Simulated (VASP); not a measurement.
SnPb3O4: single point with PBE+D3(BJ)

SnPb3O4:

```
Pb O Sn
1.0
     3.97809    0.00000    0.00000
     0.00000    7.96158    0.00000
     0.00000    0.00000    4.93354
Pb O Sn
3 4 1
Cartesian
  1.9890 0.0000 3.7550
  0.0000 2.0417 1.2151
  0.0000 5.9199 1.2151
  1.9890 2.0815 -0.0340
  0.0000 0.0000 0.0312
  1.9890 5.8801 -0.0340
  0.0000 3.9808 -0.0975
  1.9890 3.9808 3.8162
```

* Program: VASP 6.6.1
* Task: single point
* Functional: PBE
* Dispersion: D3(BJ)
* Potentials or basis: VASP PAW PBE potentials, release 64 (Pb_d, O, Sn_d)
* Cutoff: 520 eV
* k mesh: 6 × 4 × 6
* Occupations: fermi-dirac, width 0.02 eV
* Spin: no spin polarisation

```yaml
Pressure: 0.1 GPa
Largest_force: 0.070 eV/Å
Band_gap_on_the_k_mesh: 0.80 eV (least direct gap 2.11 eV)
Dispersion_energy_per_atom: -0.235 eV
```

Forces on the atoms (eV/Å):
```
Pb   0.000  0.000 -0.038
Pb   0.000 -0.003  0.042
Pb   0.000  0.003  0.042
O    0.000 -0.008  0.007
O    0.000  0.000  0.003
O    0.000  0.008  0.007
O    0.000  0.000  0.008
Sn   0.000  0.000 -0.070
```

Levels at points of the mesh, in eV from the valence-band top:
```
           k point  band 36  band 37  band 38  band 39  band 40  band 41  band 42  band 43  band 44  band 45
(0.00, 0.00, 0.00)    -2.06    -2.02    -2.02    -1.91    -0.09     2.19     3.16     3.35     5.16     5.16
(0.50, 0.00, 0.00)    -2.06    -1.99    -1.53    -1.33    -1.31     0.80     0.82     3.18     3.24     4.77
(0.00, 0.50, 0.00)    -2.43    -2.42    -2.24    -0.78     0.00     3.06     3.11     3.42     3.74     5.07
(0.50, 0.50, 0.00)    -2.51    -1.90    -1.87    -1.65    -1.35     2.02     2.05     2.39     2.51     4.95
(0.00, 0.00, 0.50)    -2.08    -2.05    -1.42    -1.30    -0.89     1.64     2.81     3.02     3.57     3.64
(0.50, 0.00, 0.50)    -2.31    -1.54    -1.43    -1.33    -0.78     2.81     2.83     3.06     3.11     4.52
(0.00, 0.50, 0.50)    -2.43    -1.59    -1.46    -1.27    -0.79     1.83     1.96     2.64     3.36     4.18
(0.50, 0.50, 0.50)    -2.09    -1.94    -1.94    -1.79    -0.92     3.01     3.02     3.28     3.45     4.08
```

Wall time 7.7 min on 1 thread of Intel(R) Xeon(R) Platinum 8488C (Sapphire Rapids), with other jobs on the host, peak memory 0.46 GiB.

Caveat: spin-orbit coupling is left out, which moves the levels of the heavy elements. A k mesh can miss the band edges.
